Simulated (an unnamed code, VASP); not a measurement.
## Nb: VASP beside the unnamed code

File INCAR:

```
SYSTEM = Nb
ALGO = Normal
EDIFF = 1E-7
ENCUT = 520
GGA = RE
ISIF = 2
ISMEAR = -1
ISPIN = 2
LASPH = .TRUE.
LCHARG = .TRUE.
LELF = .TRUE.
LMAXMIX = 4
LORBIT = 11
LREAL = .FALSE.
LVHAR = .TRUE.
LWAVE = .FALSE.
MAGMOM = 1
NBANDS = 16
NELM = 150
PREC = Accurate
SIGMA = 0.05
```

File KPOINTS:

```
k-points
0
G
  22 22 22
  0 0 0
```

The input POSCAR:

```
Nb
1.0
   -1.7242482071      1.7242482071      1.7242482071
    1.7242482071     -1.7242482071      1.7242482071
    1.7242482071      1.7242482071     -1.7242482071
Nb
1
Direct
    0.0000000000      0.0000000000      0.0000000000
```

Input for the unnamed code:

```yaml
crystal:
  lattice:
    - [-1.7242482071, 1.7242482071, 1.7242482071]
    - [1.7242482071, -1.7242482071, 1.7242482071]
    - [1.7242482071, 1.7242482071, -1.7242482071]
  atoms:
    - { symbol: Nb, position: [0.0, 0.0, 0.0], spin: 1.0 }
hamiltonian:
  xc: revpbe
  pseudopotentials:
    kind: paw
    paw:
      Nb: "pseudopotentials/Nb.paw"
basis:
  ecutwfc: 420
  fft_grid_basis: typed
kpoints:
  mp_grid: { grid: [22, 22, 22], shift: [0, 0, 0] }
magnetization:
  spin_polarized: true
scf:
  occupations: { method: fermi_dirac, width: 0.05 }
output:
  stress: true
```

Alike in both runs: task single point; functional revPBE; k mesh 22 × 22 × 22; occupations fermi-dirac, width 0.05 eV; collinear spin.

|  | VASP | unnamed code |
| --- | --- | --- |
| version | VASP 6.6.1 | unnamed code |
| potentials or method | VASP PAW PBE potentials, release 64 (Nb_sv) | plane waves (420 eV) with PAW, scalar-relativistic |
| plane-wave cutoff (eV) | 520 | 420 |
| valence electrons in the cell | 13 | 13 |

```csv
,VASP,unnamed code,unnamed code less VASP
pressure (GPa),-15.0,-14.8,+0.24
net moment per atom (μB),0.00,0.00,0.000
```

VASP's potentials were made for PBE, not for revPBE. The unnamed code's warnings: seeded moment not kept.
